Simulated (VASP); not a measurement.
NaF: single point with HSE06

The system is NaF.

```
Na F
1.0
     0.00844    2.53970    2.53970
     2.53970    0.00844    2.53970
     2.53970    2.53970    0.00844
Na F
1 1
Direct
  0.00038 0.00038 0.00038
  0.24962 0.24962 0.24962
```

This cell differs from its parent crystal: strain along [111] +0.5%.

- Program: VASP 6.6.1
- Task: single point
- Functional: HSE06
- Potentials or basis: VASP PAW PBE potentials, release 64 (Na_pv, F)
- Cutoff: 520 eV
- k mesh: 6 × 6 × 6
- Occupations: gaussian, width 0.01 eV
- Spin: no spin polarisation

```json
{
  "Pressure": "0.7 GPa",
  "Band gap on the k mesh": "7.61 eV"
}
```

Levels at points of the mesh, in eV from the valence-band top:
| k point | band 3 | band 4 | band 5 | band 6 | band 7 | band 8 | band 9 | band 10 | band 11 | band 12 |
| --- | --- | --- | --- | --- | --- | --- | --- | --- | --- | --- |
| (0.00, 0.00, 0.00) | -20.29 | -20.28 | -0.01 | 0.00 | 0.00 | 7.61 | 21.49 | 21.60 | 21.60 | 23.13 |
| (0.50, 0.00, 0.00) | -20.30 | -19.58 | -0.85 | -0.05 | -0.05 | 12.01 | 13.05 | 19.32 | 19.39 | 22.58 |
| (0.50, 0.50, 0.00) | -20.32 | -19.45 | -0.79 | -0.18 | -0.17 | 11.96 | 14.12 | 18.54 | 19.35 | 19.42 |
| (0.50, 0.50, 0.50) | -20.30 | -19.57 | -0.85 | -0.04 | -0.04 | 11.98 | 13.02 | 19.41 | 19.41 | 22.60 |

Wall time 40 min on 1 thread of Intel(R) Xeon(R) Platinum 8375C CPU @ 2.90GHz (Ice Lake), on a shared host, peak memory 0.27 GiB.

Caveat: the cell differs from its parent crystal (strain along [111] +0.5%); the structure was generated, so it needn't be the stable form of NaF; the PAW data sets were made with another functional, which shifts forces and pressure a little.
